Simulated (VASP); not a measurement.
# NaErBr4 (F-43m) in VASP: notebook

The runs below take NaErBr4 through single point, relaxation of cell and atoms, with PBE.

Everything below comes from runs of VASP 6.6.1. Logs are shortened: lines on timing, memory, paths and dates and some standing lists are left out, and cuts for length are marked.

## Step 1: The cell of the first run

It takes space group F-43m (No. 216, cubic). The conventional cell has a = 9.121 Å, b = 9.121 Å, c = 9.121 Å, α = 90.00°, β = 90.00°, γ = 90.00°. Within 5.0 Å of Na (site symmetry -43m) lie 12 Br at 3.78 Å and 4 Er at 3.95 Å. Er (site symmetry -43m) has 12 Br at 3.78 Å and 4 Na at 3.95 Å within 5.0 Å. Br (site symmetry 3m) has 6 Br at 3.21 to 3.24 Å and 3 Na at 3.78 Å and 3 Er at 3.78 Å within 4.2 Å.

The cell was generated, and may not be a known phase.

## Step 2: Single point, PBE

INCAR reads:

```
SYSTEM = NaErBr4
PREC     = Accurate       ! precision mode
ENCUT    = 500            ! plane-wave cutoff, eV
EDIFF    = 1E-6           ! SCF threshold, eV
ISMEAR   = 0              ! smearing method
SIGMA    = 0.1            ! smearing width, eV
LREAL    = .False.        ! projectors in reciprocal space
LASPH    = .True.         ! aspherical terms in the spheres
NELM     = 200            ! most SCF steps
ALGO     = Normal         ! electronic algorithm
ISIF     = 2              ! what is computed and relaxed
LWAVE    = .False.        ! write WAVECAR
LCHARG   = .True.         ! write CHGCAR
GGA      = PE             ! functional
LELF     = .True.         ! ELF
LVHAR    = .True.       
NBANDS   = 31             ! bands
GGA_COMPAT= .False.      
LMAXMIX  = 6              ! l up to which the mixer works
```

KPOINTS reads:

```
regular mesh
0
Gamma
  4 4 4
  0 0 0
```

POSCAR reads:

```
NaErBr4
1.0
    0.0000000000      4.5604449000      4.5604449000
    4.5604449000      0.0000000000      4.5604449000
    4.5604449000      4.5604449000      0.0000000000
Na Er Br
1 1 4
Direct
    0.7500000000      0.7500000000      0.7500000000
    0.0000000000      0.0000000000      0.0000000000
    0.8731060000      0.3756313300      0.3756313300
    0.3756313300      0.3756313300      0.3756313300
    0.3756313300      0.8731060000      0.3756313300
    0.3756313300      0.3756313300      0.8731060000
```

Potentials or basis: VASP PAW PBE potentials, release 64 (Na_pv, Er_3, Br), 4f in core.

Started as:

```bash
$ cat potpaw_PBE.64/Na_pv/POTCAR potpaw_PBE.64/Er_3/POTCAR potpaw_PBE.64/Br/POTCAR > POTCAR
$ mpirun -np 1 vasp_std > vasp.out
```

OUTCAR:

```text
SYSTEM = NaErBr4
   PREC = Accurate
   ENCUT = 500
   EDIFF = 1E-6
   ISMEAR = 0
   LREAL = .False.
   LASPH = .True.
   NELM = 200
   ISIF = 2
   GGA = PE

 ion  position               nearest neighbor table
   1  0.750  0.750  0.750-
   2  0.000  0.000  0.000-
   3  0.873  0.376  0.376-
   4  0.376  0.376  0.376-
   5  0.376  0.873  0.376-
   6  0.376  0.376  0.873-

  LATTYP: Found a face centered cubic cell.
 ALAT       =     9.1208898000

  Lattice vectors:

 A1 = (   0.0000000000,   4.5604449000,   4.5604449000)
 A2 = (   4.5604449000,   0.0000000000,   4.5604449000)
 A3 = (   4.5604449000,   4.5604449000,   0.0000000000)

Analysis of symmetry for initial positions (statically):
=====================================================================
 Subroutine PRICEL returns:
 Original cell was already a primitive cell.

 Routine SETGRP: Setting up the symmetry group for a
 face centered cubic supercell.

 Subroutine GETGRP returns: Found 24 space group operations
 (whereof 24 operations were pure point group operations)
 out of a pool of 48 trial point group operations.

The static configuration has the point symmetry T_d .

Analysis of symmetry for dynamics (positions and initial velocities):
=====================================================================
 Subroutine PRICEL returns:
 Original cell was already a primitive cell.

 Routine SETGRP: Setting up the symmetry group for a
 face centered cubic supercell.

 Subroutine GETGRP returns: Found 24 space group operations
 (whereof 24 operations were pure point group operations)
 out of a pool of 48 trial point group operations.

The dynamic configuration has the point symmetry T_d .

 Subroutine INISYM returns: Found 24 space group operations
 (whereof 24 operations are pure point group operations),
 and found     1 'primitive' translations

----------------------------------------------------------------------------------------

                                     Primitive cell

  volume of cell :     189.6931

  direct lattice vectors                    reciprocal lattice vectors
     0.000000000  4.560444900  4.560444900    -0.109638426  0.109638426  0.109638426
     4.560444900  0.000000000  4.560444900     0.109638426 -0.109638426  0.109638426
     4.560444900  4.560444900  0.000000000     0.109638426  0.109638426 -0.109638426

  length of vectors
     6.449443028  6.449443028  6.449443028     0.189899324  0.189899324  0.189899324

  position of ions in fractional coordinates (direct lattice)
     0.750000000  0.750000000  0.750000000
     0.000000000  0.000000000  0.000000000
     0.873106000  0.375631330  0.375631330
     0.375631330  0.375631330  0.375631330
     0.375631330  0.873106000  0.375631330
     0.375631330  0.375631330  0.873106000

  ion indices of the primitive-cell ions
   primitive index   ion index
                 1           1
                 2           2
                 3           3
                 4           4
                 5           5
                 6           6

----------------------------------------------------------------------------------------

 KPOINTS: regular mesh

Automatic generation of k-mesh.
 Grid dimensions read from file:
 generate k-points for:    4    4    4

 Generating k-lattice:

  Cartesian coordinates                     Fractional coordinates (reciprocal lattice)
    -0.027409606  0.027409606  0.027409606     0.250000000  0.000000000  0.000000000
     0.027409606 -0.027409606  0.027409606     0.000000000  0.250000000  0.000000000
     0.027409606  0.027409606 -0.027409606     0.000000000  0.000000000  0.250000000

  Length of vectors
     0.047474831  0.047474831  0.047474831

  Shift w.r.t. Gamma in fractional coordinates (k-lattice)
     0.000000000  0.000000000  0.000000000

 Subroutine IBZKPT returns following result:
 ===========================================

 Found      8 irreducible k-points:

 Following reciprocal coordinates:
            Coordinates               Weight
  0.000000  0.000000  0.000000      1.000000
  0.250000  0.000000  0.000000      8.000000
  0.500000  0.000000  0.000000      4.000000
  0.250000  0.250000  0.000000      6.000000
  0.500000  0.250000  0.000000     24.000000
 -0.250000  0.250000  0.000000     12.000000
  0.500000  0.500000  0.000000      3.000000
 -0.250000  0.500000  0.250000      6.000000
   k-points           NKPTS =      8   k-points in BZ     NKDIM =      8   number of bands    NBANDS=     31
   number of dos      NEDOS =    301   number of ions     NIONS =      6
   total plane-waves  NPLWV = 110592
   dimension x,y,z NGX =    48 NGY =   48 NGZ =   48
   dimension x,y,z NGXF=    96 NGYF=   96 NGZF=   96
   ions per type =               1   1   4
   NGX,Y,Z   is equivalent  to a cutoff of  12.37, 12.37, 12.37 a.u.
   NGXF,Y,Z  is equivalent  to a cutoff of  24.75, 24.75, 24.75 a.u.
 SYSTEM =  NaErBr4
   PREC   = accura    normal or accurate (medium, high low for compatibility)
   ISTART =      0    job   : 0-new  1-cont  2-samecut
   ICHARG =      2    charge: 1-file 2-atom 10-const
   ISPIN  =      1    spin polarized calculation?
   LNONCOLLINEAR =      F non collinear calculations
   LSORBIT =      F    spin-orbit coupling
   LASPH  =      T    aspherical Exc in radial PAW
   ENCUT  =  500.0 eV  36.75 Ry    6.06 a.u.  11.76 11.76 11.76*2*pi/ulx,y,z
   NELM   =    200;   NELMIN=  2; NELMDL= -5     # of ELM steps
   EDIFF  = 0.1E-05   stopping-criterion for ELM
   LREAL  =      F    real-space projection
   EDIFFG = 0.1E-04   stopping-criterion for IOM
   NSW    =      0    number of steps for IOM
   IBRION =     -1    ionic relax: 0-MD 1-quasi-New 2-CG
   NFREE  =      0    steps in history (QN), initial steepest desc. (CG)
   ISIF   =      2    stress and relaxation
   ISYM   =      2    0-nonsym 1-usesym 2-fastsym
   POTIM  = 0.5000    time-step for ionic-motion
   TEBEG  =    0.0;   TEEND  =   0.0 temperature during run
   PSTRESS=    0.0 pullay stress
   NELECT =      44.0000    total number of electrons
   NUPDOWN=      -1.0000    fix difference up-down
   EMIN   =  10.00;   EMAX   =-10.00  energy-range for DOS
   EFERMI =   0.00;   METHOD = LEGACY
   ISMEAR =     0;   SIGMA  =   0.10  broadening in eV -4-tet -1-fermi 0-gaus
   EFERMI_NEDOS =   21; number of points for ismear=-14 and -15
   IALGO  =     38    algorithm
   IMIX   =      4    mixing-type and parameters
     AMIX     =   0.40;   BMIX     =  1.00
     AMIX_MAG =   1.60;   BMIX_MAG =  1.00
  volume/ion in A,a.u.               =      31.62       213.35
  Fermi-wavevector in a.u.,A,eV,Ry     =   1.005870  1.900819 13.766027  1.011774
  Thomas-Fermi vector in A             =   2.138577
   LORBIT       =      0    0 simple, 1 ext, 2 COOP (PROOUT), +10 PAW based schemes
   GGA     = PE    functional components
   LHFCALC =     F    Hartree Fock is set to
   AEXX    =    0.0000 exact exchange contribution
   IVDW    =     0    specifies the selected vdW correction
   LEPSILON=     F    determine dielectric tensor
   LRPA    =     F    only Hartree local field effects (RPA)
 non-spin polarized calculation
 Gauss-broadening in eV      SIGMA  =   0.10
  energy-cutoff  :      500.00
  volume of cell :      189.69
 maximum number of plane-waves:      4909
   NGX = 23   NGY = 23   NGZ = 23

 number of electron      43.9999992 magnetization

 Free energy of the ion-electron system (eV)
  ---------------------------------------------------
  ext. energy  EPLUGINS =         0.00000000
  ---------------------------------------------------
  free energy    TOTEN  =       -13.20477237 eV

  energy without entropy =      -13.16973608  energy(sigma->0) =      -13.18725423

 E-fermi :   2.0884     XC(G=0):  -8.3110

 val. band max:        2.0304808615   @ k =   0.5000   0.0000   0.0000
 cond. band min:       2.1168217475   @ k =   0.2500   0.0000   0.0000
 fundamental gap:      0.0863408861
 Fermi energy:         2.0884014540

 k-point     1 :       0.0000    0.0000    0.0000
  band No.  band energies     occupation
      1     -25.9854      2.00000
      2     -25.9854      2.00000
      3     -25.9854      2.00000
      4     -23.4159      2.00000
      5     -23.4159      2.00000
      6     -23.4159      2.00000
[... 23 lines left out ...]
     30       5.1394      0.00000
     31       5.1394      0.00000

 k-point     2 :       0.2500    0.0000    0.0000
  band No.  band energies     occupation
      1     -25.9855      2.00000
      2     -25.9854      2.00000
      3     -25.9854      2.00000
      4     -23.4159      2.00000
      5     -23.4159      2.00000
      6     -23.4159      2.00000
[... 23 lines left out ...]
     30       5.6862      0.00000
     31       5.6862      0.00000

 k-point     3 :       0.5000    0.0000    0.0000
  band No.  band energies     occupation
      1     -25.9856      2.00000
      2     -25.9854      2.00000
      3     -25.9854      2.00000
      4     -23.4160      2.00000
      5     -23.4159      2.00000
      6     -23.4159      2.00000
[... 23 lines left out ...]
     30       6.4211      0.00000
     31       6.4332      0.00000

 k-point     4 :       0.2500    0.2500    0.0000
  band No.  band energies     occupation
      1     -25.9855      2.00000
      2     -25.9854      2.00000
      3     -25.9854      2.00000
      4     -23.4159      2.00000
      5     -23.4159      2.00000
      6     -23.4159      2.00000
[... 23 lines left out ...]
     30       5.6895      0.00000
     31       5.6895      0.00000

 k-point     5 :       0.5000    0.2500    0.0000
  band No.  band energies     occupation
      1     -25.9856      2.00000
      2     -25.9854      2.00000
      3     -25.9854      2.00000
      4     -23.4160      2.00000
      5     -23.4159      2.00000
      6     -23.4159      2.00000
[... 23 lines left out ...]
     30       5.7283      0.00000
     31       6.3912      0.00000

 k-point     6 :      -0.2500    0.2500    0.0000
  band No.  band energies     occupation
      1     -25.9855      2.00000
      2     -25.9855      2.00000
      3     -25.9854      2.00000
      4     -23.4159      2.00000
      5     -23.4159      2.00000
      6     -23.4159      2.00000
[... 23 lines left out ...]
     30       5.5966      0.00000
     31       6.3476      0.00000

 k-point     7 :       0.5000    0.5000    0.0000
  band No.  band energies     occupation
      1     -25.9856      2.00000
      2     -25.9855      2.00000
      3     -25.9855      2.00000
      4     -23.4160      2.00000
      5     -23.4159      2.00000
      6     -23.4159      2.00000
[... 23 lines left out ...]
     30       6.4038      0.00000
     31       6.4038      0.00000

 k-point     8 :      -0.2500    0.5000    0.2500
  band No.  band energies     occupation
      1     -25.9856      2.00000
      2     -25.9855      2.00000
      3     -25.9855      2.00000
      4     -23.4159      2.00000
      5     -23.4159      2.00000
      6     -23.4159      2.00000
[... 23 lines left out ...]
     30       5.4445      0.00000
     31       6.1659      0.00000

------------------------ aborting loop because EDIFF is reached ----------------------------------------

  FORCE on cell =-STRESS in cart. coord.  units (eV):
  Direction    XX          YY          ZZ          XY          YZ          ZX
  --------------------------------------------------------------------------------------
  -------------------------------------------------------------------------------------
  Total       -0.6936221     -0.6936221     -0.6936221      0.0000000      0.0000000      0.0000000
  in kB       -5.8584388     -5.8584388     -5.8584388      0.0000000      0.0000000      0.0000000
  external PRESSURE =      -5.8584388 kB  Pullay stress =       0.0000000 kB

 VOLUME and BASIS-vectors are now :
 -----------------------------------------------------------------------------
  energy-cutoff  :      500.00
  volume of cell :      189.69
      direct lattice vectors                 reciprocal lattice vectors
     0.000000000  4.560444900  4.560444900    -0.109638426  0.109638426  0.109638426
     4.560444900  0.000000000  4.560444900     0.109638426 -0.109638426  0.109638426
     4.560444900  4.560444900  0.000000000     0.109638426  0.109638426 -0.109638426

 POSITION                                       TOTAL-FORCE (eV/Angst)
 -----------------------------------------------------------------------------------
      6.84067      6.84067      6.84067         0.000000      0.000000      0.000000
      0.00000      0.00000      0.00000         0.000000      0.000000      0.000000
      3.42609      5.69480      5.69480        -0.096718      0.096718      0.096718
      3.42609      3.42609      3.42609        -0.096718     -0.096718     -0.096718
      5.69480      3.42609      5.69480         0.096718     -0.096718      0.096718
      5.69480      5.69480      3.42609         0.096718      0.096718     -0.096718
 -----------------------------------------------------------------------------------
    total drift:                                0.000059      0.000059      0.000059

  FREE ENERGIE OF THE ION-ELECTRON SYSTEM (eV)
  ---------------------------------------------------
  free  energy   TOTEN  =       -13.2047723669 eV

  energy  without entropy=      -13.1697360835  energy(sigma->0) =      -13.18725423
```

Wall time 66 s (1 thread of Intel Xeon Platinum 8488C (Sapphire Rapids), shared host); peak memory 0.32 GiB.

Results:

- Free energy: -13.2048 eV
- Pressure: -0.6 GPa
- Largest force: 0.168 eV/Å
- Band gap on the k mesh: zero (bands 22 and 23 overlap by 0.19 eV)

Forces on the atoms (eV/Å):
```
Na   0.000  0.000  0.000
Er   0.000  0.000  0.000
Br  -0.097  0.097  0.097
Br  -0.097 -0.097 -0.097
Br   0.097 -0.097  0.097
Br   0.097  0.097 -0.097
```

Levels at points of the mesh, in eV from the Fermi level:
| k point | band 20 | band 21 | band 22 | band 23 | band 24 | band 25 |
| --- | --- | --- | --- | --- | --- | --- |
| (0.00, 0.00, 0.00) | -0.87 | 0.13 | 0.13 | 0.13 | 0.62 | 0.62 |
| (0.50, 0.00, 0.00) | -0.85 | -0.11 | -0.06 | -0.06 | 0.38 | 0.84 |
| (0.50, 0.50, 0.00) | -2.30 | -0.16 | -0.16 | 0.41 | 0.56 | 0.56 |

Caveat: spin-orbit coupling is left out, which moves the levels of the heavy elements; the 4f electrons are frozen in the core, so they carry no moment and show no levels; the run has no spin polarisation. Spin polarisation is off, so any magnetic state and its effect on volume and gap are missing.

## Step 3: Single point, PBE

This run uses another cell than the first one, of 30.96 Å³/atom.

INCAR reads:

```
PREC = Accurate
ENCUT = 500
EDIFF = 1E-6
ISMEAR = 0
SIGMA = 0.1
LREAL = False
LASPH = True
NELM = 200
ALGO = Normal
ISIF = 2
LWAVE = False
LCHARG = False
GGA = PE
NBANDS = 31
GGA_COMPAT = False
LMAXMIX = 6
```

KPOINTS reads:

```
regular mesh
0
Gamma
  8 8 8
```

POSCAR reads:

```
NaErBr4
1.0
    0.0000000000      4.5284954423      4.5284954423
    4.5284954423      0.0000000000      4.5284954423
    4.5284954423      4.5284954423      0.0000000000
Na Er Br
1 1 4
Direct
    0.7500000000      0.7500000000      0.7500000000
    0.0000000000      0.0000000000      0.0000000000
    0.8759729732      0.3746756756      0.3746756756
    0.3746756756      0.3746756756      0.3746756756
    0.3746756756      0.8759729732      0.3746756756
    0.3746756756      0.3746756756      0.8759729732
```

Potentials or basis: VASP PAW PBE potentials, release 64 (Na_pv, Er_3, Br), 4f in core.

Started as:

```bash
$ cat potpaw_PBE.64/Na_pv/POTCAR potpaw_PBE.64/Er_3/POTCAR potpaw_PBE.64/Br/POTCAR > POTCAR
$ mpirun -np 1 vasp_std > vasp.out
```

Run time: 2.9 min. Hardware: 1 thread of Intel Xeon Platinum 8488C (Sapphire Rapids), shared host; peak memory 0.4 GiB.

The run converged. Its results:

- Free energy: -13.1908 eV
- Pressure: 0.0 GPa
- Band gap on the k mesh: zero (bands 22 and 23 overlap by 0.19 eV)

Levels at points of the mesh, in eV from the Fermi level:
| k point | band 20 | band 21 | band 22 | band 23 | band 24 | band 25 |
| --- | --- | --- | --- | --- | --- | --- |
| (0.00, 0.00, 0.00) | -0.86 | 0.16 | 0.16 | 0.16 | 0.67 | 0.67 |
| (0.50, 0.00, 0.00) | -0.84 | -0.09 | -0.03 | -0.03 | 0.42 | 0.90 |
| (0.50, 0.50, 0.00) | -2.34 | -0.14 | -0.14 | 0.46 | 0.61 | 0.61 |

Caveat: spin-orbit coupling is left out, which moves the levels of the heavy elements; the 4f electrons are frozen in the core, so they carry no moment and show no levels; the run has no spin polarisation.

(Continued in part 2 of 2.)

The gap in the log of VASP goes by the Fermi energy; the results here count the filled bands.